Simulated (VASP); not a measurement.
# Cu3Ru (Fm-3m) in VASP: a series of runs

The runs below take Cu3Ru through single point, relaxation of cell and atoms, with PBE.

All numbers are computed with VASP 6.6.1; they aren't measurements. Logs are shortened: lines on timing, memory, paths and dates and some standing lists are left out, and cuts for length are marked.

**1. The cell of the first run**

Symmetry: Fm-3m, No. 225, cubic system. The conventional cell has a = 5.871 Å, b = 5.871 Å, c = 5.871 Å, α = 90.00°, β = 90.00°, γ = 90.00°. Cu (site symmetry -43m) has 10 Cu at 2.54 to 2.94 Å and 4 Ru at 2.54 Å within 3.4 Å. Cu (site symmetry m-3m) has 8 Cu at 2.54 Å and 6 Ru at 2.94 Å within 3.4 Å. Ru (site symmetry m-3m) has 14 Cu at 2.54 to 2.94 Å within 3.4 Å.

The cell was generated, and may not be a known phase.

**2. Single point, PBE, collinear spin, ferromagnetic start**

The input, INCAR:

```
SYSTEM = Cu3Ru
ALGO     = Normal         ! electronic algorithm
EDIFF    = 1E-6           ! SCF threshold, eV
ENCUT    = 600            ! plane-wave cutoff, eV
GGA      = PE             ! functional
GGA_COMPAT= .False.      
ISIF     = 2              ! what is computed and relaxed
ISMEAR   = 0              ! smearing method
ISPIN    = 2              ! spin polarisation
LASPH    = .True.         ! aspherical terms in the spheres
LCHARG   = .False.        ! write CHGCAR
LMAXMIX  = 4              ! l up to which the mixer works
LORBIT   = 11             ! projections on sites
LREAL    = .False.        ! projectors in reciprocal space
LWAVE    = .False.        ! write WAVECAR
MAGMOM   = 0 0 0 1        ! initial moments
NBANDS   = 36             ! bands
NELM     = 200            ! most SCF steps
PREC     = Accurate       ! precision mode
SIGMA    = 0.1            ! smearing width, eV
```

The input, KPOINTS:

```
k-points
0
Gamma
  6 6 6
  0 0 0
```

The input, POSCAR:

```
Cu3Ru
1.0
    0.0000000000      2.9352917963      2.9352917963
    2.9352917963      0.0000000000      2.9352917963
    2.9352917963      2.9352917963      0.0000000000
Cu Ru
3 1
Direct
    0.7500000000      0.7500000000      0.7500000000
    0.2500000000      0.2500000000      0.2500000000
    0.0000000000      0.0000000000      0.0000000000
    0.5000000000      0.5000000000      0.5000000000
```

Potentials or basis: VASP PAW PBE potentials, release 64 (Cu, Ru_pv).

On the command line:

```bash
cat potpaw_PBE.64/Cu/POTCAR potpaw_PBE.64/Ru_pv/POTCAR > POTCAR
mpirun -np 1 vasp_std > vasp.out
```

OUTCAR:

```text
SYSTEM = Cu3Ru
   EDIFF = 1E-6
   ENCUT = 600
   GGA = PE
   ISIF = 2
   ISMEAR = 0
   ISPIN = 2
   LASPH = .True.
   LORBIT = 11
   LREAL = .False.
   NELM = 200
   PREC = Accurate

 ion  position               nearest neighbor table
   1  0.750  0.750  0.750-   4 2.54   4 2.54   3 2.54   4 2.54   3 2.54   3 2.54   4 2.54   3 2.54

   2  0.250  0.250  0.250-   3 2.54   3 2.54   3 2.54   4 2.54   4 2.54   4 2.54   3 2.54   4 2.54

   3  0.000  0.000  0.000-   1 2.54   1 2.54   1 2.54   2 2.54   2 2.54   2 2.54   1 2.54   2 2.54
                             4 2.94   4 2.94   4 2.94   4 2.94   4 2.94   4 2.94
   4  0.500  0.500  0.500-   2 2.54   2 2.54   1 2.54   2 2.54   1 2.54   1 2.54   2 2.54   1 2.54
                             3 2.94   3 2.94   3 2.94   3 2.94   3 2.94   3 2.94

  LATTYP: Found a face centered cubic cell.
 ALAT       =     5.8705835926

  Lattice vectors:

 A1 = (   0.0000000000,   2.9352917963,   2.9352917963)
 A2 = (   2.9352917963,   0.0000000000,   2.9352917963)
 A3 = (   2.9352917963,   2.9352917963,   0.0000000000)

Analysis of symmetry for initial positions (statically):
=====================================================================
 Subroutine PRICEL returns:
 Original cell was already a primitive cell.

 Routine SETGRP: Setting up the symmetry group for a
 face centered cubic supercell.

 Subroutine GETGRP returns: Found 48 space group operations
 (whereof 48 operations were pure point group operations)
 out of a pool of 48 trial point group operations.

The static configuration has the point symmetry O_h .

Analysis of symmetry for dynamics (positions and initial velocities):
=====================================================================
 Subroutine PRICEL returns:
 Original cell was already a primitive cell.

 Routine SETGRP: Setting up the symmetry group for a
 face centered cubic supercell.

 Subroutine GETGRP returns: Found 48 space group operations
 (whereof 48 operations were pure point group operations)
 out of a pool of 48 trial point group operations.

The dynamic configuration has the point symmetry O_h .

Analysis of structural, dynamic, and magnetic symmetry:
=====================================================================
 Subroutine PRICEL returns:
 Original cell was already a primitive cell.

 Routine SETGRP: Setting up the symmetry group for a
 face centered cubic supercell.

 Subroutine GETGRP returns: Found 48 space group operations
 (whereof 48 operations were pure point group operations)
[... 124 lines left out ...]
   AEXX    =    0.0000 exact exchange contribution
   IVDW    =     0    specifies the selected vdW correction
   LEPSILON=     F    determine dielectric tensor
   LRPA    =     F    only Hartree local field effects (RPA)
 spin polarized calculation
 Gauss-broadening in eV      SIGMA  =   0.10
  energy-cutoff  :      600.00
  volume of cell :       50.58
 maximum number of plane-waves:      1711
 NGX is ok and might be reduce to    36

 number of electron      47.0000013 magnetization       1.3964805

 Free energy of the ion-electron system (eV)
  ---------------------------------------------------
  ext. energy  EPLUGINS =         0.00000000
  ---------------------------------------------------
  free energy    TOTEN  =       -19.14110263 eV

  energy without entropy =      -19.11414756  energy(sigma->0) =      -19.12762509

 E-fermi :   8.4735     XC(G=0): -12.9270

 val. band max:        8.4675416080   @ k =   0.5000   0.1667   0.0000
 cond. band min:       8.5043732948   @ k =   0.5000   0.5000   0.0000
 fundamental gap:      0.0368316868
 Fermi energy:         8.4734740760

 spin component 1

 k-point     1 :       0.0000    0.0000    0.0000
  band No.  band energies     occupation
      1     -34.2626      1.00000
      2     -34.2626      1.00000
      3     -34.2626      1.00000
      4      -0.2331      1.00000
      5       3.6870      1.00000
      6       3.6870      1.00000
[... 597 lines left out ...]
     34      23.5113      0.00000
     35      23.6686      0.00000
 Fermi energy:         8.4734740760

 spin component 2

 k-point     1 :       0.0000    0.0000    0.0000
  band No.  band energies     occupation
      1     -33.4015      1.00000
      2     -33.4015      1.00000
      3     -33.4015      1.00000
      4      -0.1984      1.00000
      5       3.9008      1.00000
      6       3.9008      1.00000
[... 597 lines left out ...]
     34      23.5306      0.00000
     35      23.6904      0.00000
 [bands above 35 left out]

------------------------ aborting loop because EDIFF is reached ----------------------------------------

  FORCE on cell =-STRESS in cart. coord.  units (eV):
  Direction    XX          YY          ZZ          XY          YZ          ZX
  --------------------------------------------------------------------------------------
  -------------------------------------------------------------------------------------
  Total        0.3931339      0.3931339      0.3931339      0.0000000     -0.0000000      0.0000000
  in kB       12.4528061     12.4528061     12.4528061      0.0000000     -0.0000000      0.0000000
  external PRESSURE =      12.4528061 kB  Pullay stress =       0.0000000 kB

 VOLUME and BASIS-vectors are now :
 -----------------------------------------------------------------------------
  energy-cutoff  :      600.00
  volume of cell :       50.58
      direct lattice vectors                 reciprocal lattice vectors
     0.000000000  2.935291796  2.935291796    -0.170340816  0.170340816  0.170340816
     2.935291796  0.000000000  2.935291796     0.170340816 -0.170340816  0.170340816
     2.935291796  2.935291796  0.000000000     0.170340816  0.170340816 -0.170340816

 POSITION                                       TOTAL-FORCE (eV/Angst)
 -----------------------------------------------------------------------------------
      4.40294      4.40294      4.40294         0.000000      0.000000      0.000000
      1.46765      1.46765      1.46765        -0.000000     -0.000000     -0.000000
      0.00000      0.00000      0.00000        -0.000000     -0.000000      0.000000
      2.93529      2.93529      2.93529        -0.000000     -0.000000      0.000000
 -----------------------------------------------------------------------------------
    total drift:                                0.000000      0.000000      0.000000

  FREE ENERGIE OF THE ION-ELECTRON SYSTEM (eV)
  ---------------------------------------------------
  free  energy   TOTEN  =       -19.1411026276 eV

  energy  without entropy=      -19.1141475555  energy(sigma->0) =      -19.12762509

 total charge

# of ion       s       p       d       tot
------------------------------------------
    1        0.482   0.405   9.145  10.032
    2        0.482   0.405   9.145  10.032
    3        0.416   0.382   9.160   9.957
    4        0.317   6.199   6.026  12.541
--------------------------------------------------
tot          1.697   7.390  33.475  42.562

 magnetization (x)

# of ion       s       p       d       tot
------------------------------------------
    1       -0.010  -0.006   0.122   0.106
    2       -0.010  -0.006   0.122   0.106
    3       -0.008  -0.012   0.065   0.044
    4        0.008   0.005   1.119   1.132
--------------------------------------------------
tot         -0.020  -0.021   1.429   1.388
```

stdout:

```text
POSCAR found type information on POSCAR CuRu
 POSCAR found :  2 types and       4 ions
 scaLAPACK will be used
 LDA part: xc-table for (Slater+PW92), standard interpolation
 POSCAR, INCAR and KPOINTS ok, starting setup
 FFT: planning ... GRIDC
 FFT: planning ... GRID_SOFT
 FFT: planning ... GRID
 WAVECAR not read
 entering main loop
```

It took 1.9 min on 1 thread of Intel Xeon 8481C, shared host; peak memory 0.27 GiB.

Results:

```yaml
Free_energy: -19.1411 eV
Pressure: 1.2 GPa
Net_moment: 1.40 μB per cell
Site_moments: Cu +0.11, +0.04 (each value once); Ru +1.13 μB
Valence_electrons_inside_the_program's_atomic_spheres: Cu 10.03, 9.96 (each value once); Ru 12.54
```

**3. Relaxation of cell and atoms, PBE**

This run uses another cell than the first one, of 13.68 Å³/atom.

The input, INCAR:

```
SYSTEM = Cu3Ru
PREC = Accurate
ENCUT = 600
EDIFF = 1E-7
ISMEAR = 0
SIGMA = 0.1
LREAL = .False.
LASPH = .True.
NELM = 120
ALGO = Normal
ISIF = 3
LWAVE = .False.
LCHARG = .False.
GGA = PE
IBRION = 2
NSW = 90
EDIFFG = -0.04
GGA_COMPAT = .False.
NELMIN = 4
```

The input, KPOINTS:

```
Automatic mesh
0
Gamma
  6 6 6
  0 0 0
```

The input, POSCAR:

```
Cu3Ru
1.0
    0.0000000000      3.0131581200      3.0131581200
    3.0131581200      0.0000000000      3.0131581200
    3.0131581200      3.0131581200      0.0000000000
Cu Ru
3 1
Direct
    0.7500000000      0.7500000000      0.7500000000
    0.2500000000      0.2500000000      0.2500000000
    0.0000000000      0.0000000000      0.0000000000
    0.5000000000      0.5000000000      0.5000000000
```

Potentials or basis: VASP PAW PBE potentials, release 64 (Cu, Ru_pv).

On the command line:

```bash
cat potpaw_PBE.64/Cu/POTCAR potpaw_PBE.64/Ru_pv/POTCAR > POTCAR
mpirun -np 1 vasp_std > vasp.out
```

It took 1.7 min on 1 thread of Intel Xeon (Emerald Rapids), shared host; peak memory 0.22 GiB.

The run converged. Its results:

| Quantity | Value |
| --- | --- |
| Free energy | -19.0709 eV |
| Relaxed volume | 12.69 Å³/atom |
| Relaxed cell | a = 4.156 Å, b = 4.156 Å, c = 4.156 Å, α = 60.00°, β = 60.00°, γ = 60.00° |
| Space group after relaxing (to 0.1 Å) | Fm-3m (No. 225) |
| Energy gained by relaxing | 35.0 meV/atom |
| Ionic steps | 3 |
| Pressure after relaxing | -0.1 GPa |
| Band gap on the k mesh | zero (an odd number of electrons rules out a gap without spin polarisation) |

The path:
```tsv
step	energy change (eV)	largest force (eV/Å)	pressure (GPa)	volume (Å³)
1	0.0000	0.0000	-10.47	54.71
2	-0.0493	0.0000	11.02	47.94
3	-0.1402	0.0000	-0.09	50.76
```

Final structure:
```yaml
crystal:
  lattice:
    - [0.00000, 2.93885, 2.93885]
    - [2.93885, 0.00000, 2.93885]
    - [2.93885, 2.93885, 0.00000]
  atoms:
    - { symbol: Cu, position: [0.75000, 0.75000, 0.75000] }
    - { symbol: Cu, position: [0.25000, 0.25000, 0.25000] }
    - { symbol: Cu, position: [0.00000, 0.00000, 0.00000] }
    - { symbol: Ru, position: [0.50000, 0.50000, 0.50000] }
```

Levels at points of the mesh, in eV from the Fermi level:
```
           k point  band 21  band 22  band 23  band 24  band 25  band 26
(0.00, 0.00, 0.00)    -0.56    -0.56     0.18     0.18     6.52     6.55
(0.50, 0.00, 0.00)    -1.02    -1.02    -0.11    -0.11     0.37     5.87
(0.50, 0.50, 0.00)    -1.03    -0.18     0.12     0.12     0.19     0.19
```

The gap in the log of VASP goes by the Fermi energy; the results here count the filled bands.